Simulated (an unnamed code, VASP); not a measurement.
**Te in VASP and in the unnamed code**

```
CELL_PARAMETERS angstrom
4.21793 0.00000 0.00000
-2.10897 3.65283 0.00000
0.00000 0.00000 4.52370
ATOMIC_POSITIONS crystal
Te 0.33333 0.66667 0.25000
Te 0.66667 0.33333 0.75000
```

Alike in both runs: task single point; functional revPBE; k mesh 10 × 10 × 8; occupations fermi-dirac, width 0.1 eV; no spin polarisation.

|  | VASP | unnamed code |
| --- | --- | --- |
| version | VASP 6.6.1 | unnamed code |
| potentials or method | VASP PAW PBE potentials, release 64 (Te) | plane waves (420 eV) with PAW, scalar-relativistic |
| plane-wave cutoff (eV) | 520 | 420 |
| valence electrons in the cell | 12 | 32 |

```csv
,VASP,unnamed code,unnamed code less VASP
pressure (GPa),-3.0,-3.0,+0.07
"traceless stress, the component that is largest in VASP (GPa)",-1.36,-1.35,+0.014
```

VASP's potentials were made for PBE, not for revPBE. With one functional, cell and mesh, what is left measures potentials, basis and numerics. VASP's potentials hold 12 valence electrons a cell and the unnamed code's 32, so a difference there can come from the potentials and not from the codes.

Neither program's run includes spin-orbit coupling.
